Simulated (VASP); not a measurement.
# Si (Fd-3m) in VASP: notebook

Si is run at these levels: PBE+D3(BJ); tasks: single point.

Everything below comes from runs of VASP 6.6.1. Logs are shortened: lines on timing, memory, paths and dates and some standing lists are left out, and cuts for length are marked.

### Step 1. The cell of the first run

The structure is cubic, space group Fd-3m (No. 227). Conventional cell: a = 5.421 Å, b = 5.421 Å, c = 5.421 Å, α = 90.00°, β = 90.00°, γ = 90.00°. Si (site symmetry -43m) has 4 Si at 2.35 Å within 3.1 Å.

### Step 2. Single point, PBE+D3(BJ)

INCAR

```
SYSTEM = Si
PREC = Accurate
ENCUT = 500
EDIFF = 1E-6
ISMEAR = 0
SIGMA = 0.02
LREAL = .FALSE.
LASPH = .TRUE.
NELM = 120
ALGO = Normal
ISIF = 2
LWAVE = .FALSE.
LCHARG = .FALSE.
GGA = PE
IVDW = 12
NBANDS = 11
GGA_COMPAT = .FALSE.
```

KPOINTS

```
Automatic mesh
0
G
  12 12 12
  0 0 0
```

POSCAR

```
Si
1.0
    0.0000000000      2.7107384823      2.7107384823
    2.7107384823      0.0000000000      2.7107384823
    2.7107384823      2.7107384823      0.0000000000
Si
2
Direct
    0.0000000000      0.0000000000      0.0000000000
    0.2500000000      0.2500000000      0.2500000000
```

Potentials or basis: VASP PAW PBE potentials, release 64 (Si).

The run is started by

```bash
cat potpaw_PBE.64/Si/POTCAR > POTCAR
mpirun -np 1 vasp_std > vasp.out
```

OUTCAR:

```text
SYSTEM = Si
   PREC = Accurate
   ENCUT = 500
   EDIFF = 1E-6
   ISMEAR = 0
   LREAL = .FALSE.
   LASPH = .TRUE.
   NELM = 120
   ISIF = 2
   GGA = PE
   IVDW = 12
 IVDW          = 12

 ion  position               nearest neighbor table
   1  0.000  0.000  0.000-   2 2.35   2 2.35   2 2.35   2 2.35
   2  0.250  0.250  0.250-   1 2.35   1 2.35   1 2.35   1 2.35

  LATTYP: Found a face centered cubic cell.
 ALAT       =     5.4214769646

  Lattice vectors:

 A1 = (   0.0000000000,   2.7107384823,   2.7107384823)
 A2 = (   2.7107384823,   0.0000000000,   2.7107384823)
 A3 = (   2.7107384823,   2.7107384823,   0.0000000000)

Analysis of symmetry for initial positions (statically):
=====================================================================
 Subroutine PRICEL returns:
 Original cell was already a primitive cell.

 Routine SETGRP: Setting up the symmetry group for a
 face centered cubic supercell.

 Subroutine GETGRP returns: Found 48 space group operations
 (whereof 24 operations were pure point group operations)
 out of a pool of 48 trial point group operations.

The static configuration has the point symmetry T_d .
 The point group associated with its full space group is O_h .

Analysis of symmetry for dynamics (positions and initial velocities):
=====================================================================
 Subroutine PRICEL returns:
 Original cell was already a primitive cell.

 Routine SETGRP: Setting up the symmetry group for a
 face centered cubic supercell.

 Subroutine GETGRP returns: Found 48 space group operations
 (whereof 24 operations were pure point group operations)
 out of a pool of 48 trial point group operations.

The dynamic configuration has the point symmetry T_d .
 The point group associated with its full space group is O_h .

 Subroutine INISYM returns: Found 48 space group operations
 (whereof 24 operations are pure point group operations),
 and found     1 'primitive' translations

----------------------------------------------------------------------------------------

                                     Primitive cell

  volume of cell :      39.8376

  direct lattice vectors                    reciprocal lattice vectors
     0.000000000  2.710738482  2.710738482    -0.184451581  0.184451581  0.184451581
     2.710738482  0.000000000  2.710738482     0.184451581 -0.184451581  0.184451581
     2.710738482  2.710738482  0.000000000     0.184451581  0.184451581 -0.184451581

  length of vectors
     3.833563126  3.833563126  3.833563126     0.319479511  0.319479511  0.319479511

  position of ions in fractional coordinates (direct lattice)
     0.000000000  0.000000000  0.000000000
     0.250000000  0.250000000  0.250000000

  ion indices of the primitive-cell ions
   primitive index   ion index
                 1           1
                 2           2

----------------------------------------------------------------------------------------

 KPOINTS: Automatic mesh

Automatic generation of k-mesh.
 Grid dimensions read from file:
 generate k-points for:   12   12   12

 Generating k-lattice:

  Cartesian coordinates                     Fractional coordinates (reciprocal lattice)
    -0.015370965  0.015370965  0.015370965     0.083333333  0.000000000  0.000000000
     0.015370965 -0.015370965  0.015370965     0.000000000  0.083333333  0.000000000
     0.015370965  0.015370965 -0.015370965     0.000000000  0.000000000  0.083333333

  Length of vectors
     0.026623293  0.026623293  0.026623293

  Shift w.r.t. Gamma in fractional coordinates (k-lattice)
     0.000000000  0.000000000  0.000000000

 Subroutine IBZKPT returns following result:
 ===========================================

 Found     72 irreducible k-points:

 Following reciprocal coordinates:
            Coordinates               Weight
  0.000000  0.000000  0.000000      1.000000
  0.083333  0.000000  0.000000      8.000000
  0.166667  0.000000  0.000000      8.000000
  0.250000  0.000000  0.000000      8.000000
  0.333333  0.000000  0.000000      8.000000
  0.416667  0.000000  0.000000      8.000000
[... 16 lines left out ...]
  0.500000  0.166667  0.000000     24.000000
 -0.416667  0.166667  0.000000     24.000000
 [... further k-points ...]
   k-points           NKPTS =     72   k-points in BZ     NKDIM =     72   number of bands    NBANDS=     11
   number of dos      NEDOS =    301   number of ions     NIONS =      2
   total plane-waves  NPLWV =  21952
   dimension x,y,z NGX =    28 NGY =   28 NGZ =   28
   dimension x,y,z NGXF=    56 NGYF=   56 NGZF=   56
   ions per type =               2
   NGX,Y,Z   is equivalent  to a cutoff of  12.14, 12.14, 12.14 a.u.
   NGXF,Y,Z  is equivalent  to a cutoff of  24.28, 24.28, 24.28 a.u.
 SYSTEM =  Si
   PREC   = accura    normal or accurate (medium, high low for compatibility)
   ISTART =      0    job   : 0-new  1-cont  2-samecut
   ICHARG =      2    charge: 1-file 2-atom 10-const
   ISPIN  =      1    spin polarized calculation?
   LNONCOLLINEAR =      F non collinear calculations
   LSORBIT =      F    spin-orbit coupling
   LASPH  =      T    aspherical Exc in radial PAW
   ENCUT  =  500.0 eV  36.75 Ry    6.06 a.u.   6.99  6.99  6.99*2*pi/ulx,y,z
   NELM   =    120;   NELMIN=  2; NELMDL= -5     # of ELM steps
   EDIFF  = 0.1E-05   stopping-criterion for ELM
   LREAL  =      F    real-space projection
   EDIFFG = 0.1E-04   stopping-criterion for IOM
   NSW    =      0    number of steps for IOM
   IBRION =     -1    ionic relax: 0-MD 1-quasi-New 2-CG
   NFREE  =      0    steps in history (QN), initial steepest desc. (CG)
   ISIF   =      2    stress and relaxation
   ISYM   =      2    0-nonsym 1-usesym 2-fastsym
   POTIM  = 0.5000    time-step for ionic-motion
   TEBEG  =    0.0;   TEEND  =   0.0 temperature during run
   PSTRESS=    0.0 pullay stress
   NELECT =       8.0000    total number of electrons
   NUPDOWN=      -1.0000    fix difference up-down
   EMIN   =  10.00;   EMAX   =-10.00  energy-range for DOS
   EFERMI =   0.00;   METHOD = LEGACY
   ISMEAR =     0;   SIGMA  =   0.02  broadening in eV -4-tet -1-fermi 0-gaus
   EFERMI_NEDOS =   21; number of points for ismear=-14 and -15
   IALGO  =     38    algorithm
   IMIX   =      4    mixing-type and parameters
     AMIX     =   0.40;   BMIX     =  1.00
     AMIX_MAG =   1.60;   BMIX_MAG =  1.00
  volume/ion in A,a.u.               =      19.92       134.42
  Fermi-wavevector in a.u.,A,eV,Ry     =   0.958680  1.811643 12.504682  0.919068
  Thomas-Fermi vector in A             =   2.087809
   LORBIT       =      0    0 simple, 1 ext, 2 COOP (PROOUT), +10 PAW based schemes
   GGA     = PE    functional components
   LHFCALC =     F    Hartree Fock is set to
   AEXX    =    0.0000 exact exchange contribution
   IVDW    =    12    specifies the selected vdW correction
   LEPSILON=     F    determine dielectric tensor
   LRPA    =     F    only Hartree local field effects (RPA)
 non-spin polarized calculation
 Gauss-broadening in eV      SIGMA  =   0.02
  energy-cutoff  :      500.00
  volume of cell :       39.84
 maximum number of plane-waves:      1036
   NGX = 13   NGY = 13   NGZ = 13

 number of electron       8.0000001 magnetization

 Free energy of the ion-electron system (eV)
  ---------------------------------------------------
  ext. energy  EPLUGINS =         0.00000000
  ---------------------------------------------------
  free energy    TOTEN  =       -10.84190985 eV

  energy without entropy =      -10.84190985  energy(sigma->0) =      -10.84190985

 E-fermi :   6.0244     XC(G=0):  -9.4294

 val. band max:        5.8772132106   @ k =   0.0000   0.0000   0.0000
 cond. band min:       6.4409376162   @ k =   0.4167   0.4167   0.0000
 fundamental gap:      0.5637244056
 Fermi energy:         6.0243763849

 k-point     1 :       0.0000    0.0000    0.0000
  band No.  band energies     occupation
      1      -6.1153      2.00000
      2       5.8772      2.00000
      3       5.8772      2.00000
      4       5.8772      2.00000
      5       8.4452      0.00000
      6       8.4452      0.00000
      7       8.4452      0.00000
      8       9.3100      0.00000
      9      13.6000      0.00000
     10      13.6000      0.00000
     11      13.8571      0.00000

 k-point     2 :       0.0833    0.0000    0.0000
  band No.  band energies     occupation
      1      -6.0239      2.00000
      2       5.0197      2.00000
      3       5.7330      2.00000
      4       5.7330      2.00000
      5       8.4984      0.00000
      6       8.6576      0.00000
      7       8.6576      0.00000
      8       9.9623      0.00000
      9      13.3301      0.00000
     10      13.3301      0.00000
     11      14.2437      0.00000

 k-point     3 :       0.1667    0.0000    0.0000
  band No.  band energies     occupation
      1      -5.7524      2.00000
      2       3.4948      2.00000
      3       5.4255      2.00000
      4       5.4255      2.00000
      5       8.2479      0.00000
      6       9.0949      0.00000
      7       9.0949      0.00000
      8      11.3808      0.00000
      9      12.9628      0.00000
     10      12.9628      0.00000
     11      14.9889      0.00000
[... 267 lines left out ...]
 k-point    23 :       0.5000    0.1667    0.0000
  band No.  band energies     occupation
      1      -3.6117      2.00000
      2      -0.7437      2.00000
      3       3.0931      2.00000
      4       4.0953      2.00000
      5       7.9211      0.00000
      6      10.0081      0.00000
      7      10.5040      0.00000
      8      12.3139      0.00000
      9      15.3224      0.00000
     10      16.3695      0.00000
     11      17.6906      0.00000

 k-point    24 :      -0.4167    0.1667    0.0000
  band No.  band energies     occupation
      1      -3.4963      2.00000
      2      -0.9047      2.00000
      3       2.8778      2.00000
      4       4.2802      2.00000
      5       8.0685      0.00000
      6       9.9587      0.00000
      7      10.2767      0.00000
      8      13.8764      0.00000
      9      14.4601      0.00000
     10      14.6742      0.00000
     11      17.0718      0.00000

 [... further k-points ...]

------------------------ aborting loop because EDIFF is reached ----------------------------------------

 Edisp (eV)   -0.63150

 E8    (eV) :    -0.2619

  FORCE on cell =-STRESS in cart. coord.  units (eV):
  Direction    XX          YY          ZZ          XY          YZ          ZX
  --------------------------------------------------------------------------------------
  -------------------------------------------------------------------------------------
  Total      -0.01948    -0.01948    -0.01948    -0.00000     0.00000    -0.00000
  in kB      -0.78352    -0.78352    -0.78352    -0.00000     0.00000    -0.00000
  external pressure =       -0.78 kB  Pullay stress =        0.00 kB

 VOLUME and BASIS-vectors are now :
 -----------------------------------------------------------------------------
  energy-cutoff  :      500.00
  volume of cell :       39.84
      direct lattice vectors                 reciprocal lattice vectors
     0.000000000  2.710738482  2.710738482    -0.184451581  0.184451581  0.184451581
     2.710738482  0.000000000  2.710738482     0.184451581 -0.184451581  0.184451581
     2.710738482  2.710738482  0.000000000     0.184451581  0.184451581 -0.184451581

 POSITION                                       TOTAL-FORCE (eV/Angst)
 -----------------------------------------------------------------------------------
      0.00000      0.00000      0.00000        -0.000000     -0.000000     -0.000000
      1.35537      1.35537      1.35537         0.000000      0.000000      0.000000
 -----------------------------------------------------------------------------------
    total drift:                                0.000000      0.000000     -0.000000

  FREE ENERGIE OF THE ION-ELECTRON SYSTEM (eV)
  ---------------------------------------------------
  free  energy   TOTEN  =       -11.4734105887 eV

  energy  without entropy=      -11.4734105887  energy(sigma->0) =      -11.47341059
```

It took 18 s on 1 thread of Intel Xeon 8481C, shared host; peak memory 0.17 GiB.

Results:

- Free energy: -11.4734 eV
- Pressure: -0.1 GPa
- Band gap on the k mesh: 0.56 eV (least direct gap 2.57 eV)
- Dispersion energy per atom: -0.316 eV

A k mesh can miss the band edges.

### Step 3. Single point, PBE+D3(BJ)

INCAR

```
PREC = Accurate ; ENCUT = 500
EDIFF = 1E-6 ; ISMEAR = 0
SIGMA = 0.02 ; LREAL = False
LASPH = True ; NELM = 120
ALGO = Normal ; ISIF = 2
LWAVE = False ; LCHARG = False
GGA = PE ; IVDW = 12
NBANDS = 11 ; GGA_COMPAT = False
```

KPOINTS

```
regular mesh
0
Gamma
  10 10 10
```

POSCAR is that of step 2.

Potentials or basis: VASP PAW PBE potentials, release 64 (Si).

The run is started by

```bash
cat potpaw_PBE.64/Si/POTCAR > POTCAR
mpirun -np 1 vasp_std > vasp.out
```

Run time: 14 s. Hardware: 1 thread of AMD EPYC (Zen 3), shared host; peak memory 0.13 GiB.

The run converged. Its results:

* Free energy: -11.4728 eV
* Pressure: -0.1 GPa
* Band gap on the k mesh: 0.57 eV (least direct gap 2.57 eV)
* Dispersion energy per atom: -0.316 eV

Levels at points of the mesh, in eV from the valence-band top:
```csv
k point,band 1,band 2,band 3,band 4,band 5,band 6,band 7,band 8
"(0.00, 0.00, 0.00)",-11.99,0.00,0.00,0.00,2.57,2.57,2.57,3.43
"(0.50, 0.00, 0.00)",-9.65,-6.99,-1.20,-1.20,1.56,3.34,3.34,7.74
"(0.50, 0.50, 0.00)",-7.83,-7.83,-2.86,-2.86,0.70,0.70,10.16,10.16
```
